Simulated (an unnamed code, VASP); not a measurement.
# Two plane-wave programs on BaTiO3

```
Ba Ti O
1.0
     2.84005   -1.63971   -2.33143
     0.00000    3.27941   -2.33143
     8.99360    5.19246    6.21700
Ba Ti O
3 3 9
Direct
  0.87194 0.87194 0.75153
  0.98307 0.98307 0.08486
  0.92750 0.92750 0.41820
  0.32994 0.32994 0.92268
  0.44107 0.44107 0.25602
  0.38551 0.38551 0.58935
  0.35791 0.86750 0.91385
  0.46904 0.97863 0.24718
  0.41347 0.92307 0.58052
  0.86750 0.35791 0.91385
  0.97863 0.46904 0.24718
  0.92307 0.41347 0.58052
  0.49736 0.49736 0.07732
  0.44179 0.44179 0.41065
  0.38622 0.38622 0.74399
```

Alike in both runs: task single point; functional r2SCAN; k mesh 6 × 6 × 2; occupations gaussian, width 0.05 eV; no spin polarisation.

```csv
,VASP,unnamed code
version,VASP 6.6.1,unnamed code
potentials or method,"VASP PAW PBE potentials, release 64 (Ba_sv, Ti_sv, O)","scalar-relativistic, plane waves, PAW"
plane-wave cutoff (eV),520,500
valence electrons in the cell,120,120
```

The unnamed code gave:

| Property | Result |
| --- | --- |
| gap on the k mesh at the Fermi level (eV) | 1.84 |
| least direct gap on the mesh (eV) | 2.16 |
| pressure (GPa) | 0.5 |
| traceless stress, the component that is largest in VASP (GPa) | 7.44 |
| rms of the force components (eV/Å) | 0.968 |

Task: Estimate VASP's values.

Result: gap on the k mesh at the Fermi level (eV): 1.83; least direct gap on the mesh (eV): 2.17; pressure (GPa): 2.6; traceless stress, the component that is largest in VASP (GPa): 7.62; rms of the force components (eV/Å): 1.016.

VASP's potentials were made for PBE, not for r2SCAN. Atom by atom the forces differ by 0.082 eV/Å (rms over components).

Neither program's run includes spin-orbit coupling.

Cost of the runs:

|  | VASP | unnamed code |
| --- | --- | --- |
| wall time | not given | 19 s |
| run on | 1 core | 2 threads |
| processor | Intel Xeon 8259CL | Intel Xeon 6975P-C (Granite Rapids) |
| launch command | `mpirun -np 1 vasp_std > vasp.out` | `dft run input.yaml --threads 2 --pin off --max-ram 5120MiB --backend cpu --events-out ev --progress --plain --runs-dir out` |

Each run was timed once on a host shared with other jobs, which can slow it. A time includes anything else that the run computed. The unnamed code was a development build.
